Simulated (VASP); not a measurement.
# Na2S: single point with r2SCAN

Na2S:

```
S Na
1.0
     0.00000    3.25543    3.43123
     3.25543    0.00000    3.43123
     3.25543    3.25543    0.00000
S Na
1 2
Direct
  0.00000 0.00000 0.00000
  0.25000 0.25000 0.25000
  0.75000 0.75000 0.75000
```

This cell differs from its parent crystal: uniaxial z strain +5.4%.

```yaml
Program: VASP 6.6.1
Task: single point
Functional: r2SCAN
Potentials_or_basis: VASP PAW PBE potentials, release 64 (S, Na_pv)
Cutoff: 520 eV
k_mesh: 8 × 8 × 8
Occupations: gaussian, width 0.01 eV
Spin: no spin polarisation
Dipole_correction: no
Further_INCAR_settings: ALGO = Normal; EDIFF = 1e-06; NBANDS = 17
```

| Item | Value |
| --- | --- |
| Pressure | -1.6 GPa |
| Band gap on the k mesh | 2.88 eV, indirect (the least direct gap lies 0.6 meV higher) |

Stress tensor (GPa, compression positive):
```
-0.82  0.00  0.00
 0.00 -0.82  0.00
 0.00  0.00 -3.03
```

Levels at points of the mesh, in eV from the valence-band top:
| k point | band 8 | band 9 | band 10 | band 11 | band 12 | band 13 |
| --- | --- | --- | --- | --- | --- | --- |
| (0.00, 0.00, 0.00) | -0.10 | 0.00 | 0.00 | 2.88 | 8.23 | 8.23 |
| (0.50, 0.00, 0.00) | -1.58 | -0.24 | -0.08 | 5.27 | 6.73 | 7.38 |
| (0.50, 0.50, 0.00) | -1.50 | -0.37 | -0.37 | 4.16 | 6.79 | 8.57 |
| (0.50, 0.00, 0.50) | -1.35 | -0.53 | -0.51 | 4.12 | 6.47 | 9.14 |

Wall time 3.2 min on 1 thread of Intel(R) Xeon(R) Platinum 8375C CPU @ 2.90GHz (Ice Lake), on a shared host, peak memory 0.24 GiB.

Caveat: the cell differs from its parent crystal (uniaxial z strain +5.4%); the PAW data sets were made with another functional, which shifts forces and pressure a little. A k mesh can miss the band edges.
